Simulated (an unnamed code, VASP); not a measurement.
**Os: VASP beside the unnamed code**

```xyz
1
Lattice="-1.3632 1.3632 1.9279 1.3632 -1.3632 1.9279 1.3632 1.3632 -1.9279" Properties=species:S:1:pos:R:3 pbc="T T T"
Os    0.0000    0.0000    1.9279
```

Alike in both runs: functional PBE; k mesh 28 × 28 × 28; occupations gaussian, width 0.1 eV; no spin polarisation.

The unnamed code relaxed the structure, and its values are those at the end. VASP's run is a single point on that final structure, the one shown.

|  | VASP | unnamed code |
| --- | --- | --- |
| version | VASP 6.6.1 | unnamed code |
| potentials or method | VASP PAW PBE potentials, release 64 (Os) | scalar-relativistic, plane waves, PAW |
| plane-wave cutoff (eV) | 520 | 420 |
| valence electrons in the cell | 8 | 16 |

```csv
,VASP,unnamed code,unnamed code less VASP
gap on the k mesh at the Fermi level (eV),none,none,-
pressure (GPa),-0.1,0.0,+0.10
```

A gap of «none» marks a metal or a gap that the smearing closes. The functional is the same, so the differences come from potentials, cutoffs and numerics. VASP's potentials hold 8 valence electrons a cell and the unnamed code's 16, so a difference there can come from the potentials and not from the codes.

Spin-orbit coupling is off throughout.
